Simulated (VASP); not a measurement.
Wanted: the native input for a VASP 6.6.1 run.

| Quantity | Value |
| --- | --- |
| Task | single point |
| Functional | PBE |
| Dispersion | D3(BJ) |
| Potentials or basis | VASP PAW PBE potentials, release 64 (Ga_d, N) |
| Cutoff | 520 eV |
| k mesh | 12 × 12 × 1 |
| Occupations | gaussian, width 0.04 eV |
| Spin | no spin polarisation |
| Dipole correction | yes |
| Further INCAR settings | ALGO = Normal; EDIFF = 1e-06; NBANDS = 16; NELMDL = -8 |

The structure of GaN lies in POSCAR:

```
GaN
1.0
    3.2065012096      0.0000000000      0.0000000000
   -1.6032506048      2.7769115047      0.0000000000
    0.0000000000      0.0000000000     18.2000000000
Ga N
1 1
Direct
    0.3333333333      0.6666666667      0.3936819897
    0.6666666667      0.3333333333      0.3930288703
```

One way to write it, as run:

INCAR

```
SYSTEM = GaN
PREC = Accurate
ENCUT = 520
EDIFF = 1E-6
ISMEAR = 0
SIGMA = 0.04
LREAL = .FALSE.
LASPH = .TRUE.
NELM = 120
ALGO = Normal
ISIF = 2
LWAVE = .FALSE.
LCHARG = .TRUE.
LDIPOL = .TRUE.
IDIPOL = 3
DIPOL = 0.5 0.5 0.393
GGA = PE
IVDW = 12
LELF = .TRUE.
LVHAR = .TRUE.
LVACPOTAV = .TRUE.
NBANDS = 16
GGA_COMPAT = .FALSE.
NELMDL = -8
```

KPOINTS

```
regular mesh
0
G
  12 12 1
  0 0 0
```

Potentials or basis: VASP PAW PBE potentials, release 64 (Ga_d, N).

Run with:

```sh
$ cat potpaw_PBE.64/Ga_d/POTCAR potpaw_PBE.64/N/POTCAR > POTCAR
$ mpirun -np 1 vasp_std > vasp.out
```

Results of the run:

| Item | Value |
| --- | --- |
| Largest force | 0.041 eV/Å |
| Band gap on the k mesh | 2.19 eV (least direct gap 2.48 eV) |
| Dispersion energy per atom | -0.089 eV |

Wall time 2.7 min on 1 thread of Intel(R) Xeon(R) Processor (Emerald Rapids) (shared host), peak memory 0.28 GiB.
